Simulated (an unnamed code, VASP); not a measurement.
# One calculation of Ca3AsP, two programs

File INCAR:

```
PREC = Accurate ; ENCUT = 500
EDIFF = 1E-6 ; ISMEAR = 0
SIGMA = 0.01 ; LREAL = False
LASPH = True ; NELM = 120
ALGO = Normal ; ISIF = 2
LWAVE = False ; LCHARG = False
GGA = RE ; NBANDS = 28
GGA_COMPAT = False
```

File KPOINTS:

```
Automatic mesh
0
Gamma
  4 4 4
```

Contents of POSCAR:

```
Ca3AsP
1.0
    5.3338990000      0.0000000000      0.0000000000
    0.0000000000      5.3338990000      0.0000000000
    0.0000000000      0.0000000000      5.3338990000
Ca P As
3 1 1
Direct
    0.0000000000      0.5000000000      0.5000000000
    0.5000000000      0.0000000000      0.5000000000
    0.5000000000      0.5000000000      0.0000000000
    0.5000000000      0.5000000000      0.5000000000
    0.0000000000      0.0000000000      0.0000000000
```

Input for the unnamed code:

```yaml
crystal:
  lattice:
    - [5.333899, 0.0, 0.0]
    - [0.0, 5.333899, 0.0]
    - [0.0, 0.0, 5.333899]
  atoms:
    - { symbol: Ca, position: [0.0, 0.5, 0.5] }
    - { symbol: Ca, position: [0.5, 0.0, 0.5] }
    - { symbol: Ca, position: [0.5, 0.5, 0.0] }
    - { symbol: P, position: [0.5, 0.5, 0.5] }
    - { symbol: As, position: [0.0, 0.0, 0.0] }
kpoints:
  mp_grid:
    grid: [4, 4, 4]
hamiltonian:
  xc: revpbe
  pseudopotentials:
    kind: paw
scf:
  occupations:
    method: fixed
output:
  eigenvalues: true
```

Alike in both runs: task single point; functional revPBE; k mesh 4 × 4 × 4; no spin polarisation.

```csv
,VASP,unnamed code
version,VASP 6.6.1,unnamed code
potentials or method,"VASP PAW PBE potentials, release 64 (Ca_sv, P, As), cutoff 500 eV","plane waves, PAW"
occupations,"gaussian, width 0.01 eV",fixed
valence electrons in the cell,40,50
```

```tsv
	VASP	unnamed code	unnamed code less VASP
gap on the k mesh at the Fermi level (eV)	0.27	0.28	+0.007
```

VASP's potentials were made for PBE, not for revPBE. VASP's potentials hold 40 valence electrons a cell and the unnamed code's 50, so a difference there can come from the potentials and not from the codes.
